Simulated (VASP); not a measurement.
Wanted: the native input for a VASP 6.6.1 run.

* Task: single point
* Functional: LDA
* Potentials or basis: VASP PAW LDA potentials, release 64 (La, H)
* Cutoff: 500 eV
* k mesh: 8 × 8 × 8
* Occupations: methfessel-paxton, width 0.1 eV
* Spin: no spin polarisation
* Dipole correction: no
* Further INCAR settings: ALGO = Normal; EDIFF = 1e-06; NBANDS = 15

The structure of LaH3 lies in POSCAR:

```
LaH3
1.0
    0.0000000000      2.7864800000      2.7864800000
    2.7864800000      0.0000000000      2.7864800000
    2.7864800000      2.7864800000      0.0000000000
La H
1 3
Direct
    0.0000000000      0.0000000000      0.0000000000
    0.5000000000      0.5000000000      0.5000000000
    0.7500000000      0.7500000000      0.7500000000
    0.2500000000      0.2500000000      0.2500000000
```

One way to write it, as run:

INCAR

```
PREC = Accurate
ENCUT = 500
EDIFF = 1E-6
ISMEAR = 1
SIGMA = 0.1
LREAL = F
LASPH = T
NELM = 200
ALGO = Normal
ISIF = 2
LWAVE = F
LCHARG = F
NBANDS = 15
GGA_COMPAT = F
LMAXMIX = 6
```

KPOINTS

```
regular mesh
0
Gamma
  8 8 8
```

Potentials or basis: VASP PAW LDA potentials, release 64 (La, H).

Launch:

```console
$ cat potpaw_LDA.64/La/POTCAR potpaw_LDA.64/H/POTCAR > POTCAR
$ mpirun -np 1 vasp_std > vasp.out
```

It gave:

```yaml
Pressure: -4.8 GPa
Band_gap_on_the_k_mesh: zero (bands 7 and 8 overlap by 0.16 eV)
```

Caveat: the cell stands under tension; spin-orbit coupling is left out, which moves the levels of the heavy elements.

Wall time 20 s on 1 thread of Intel(R) Xeon(R) Processor (Emerald Rapids), with other jobs on the host, peak memory 0.17 GiB.
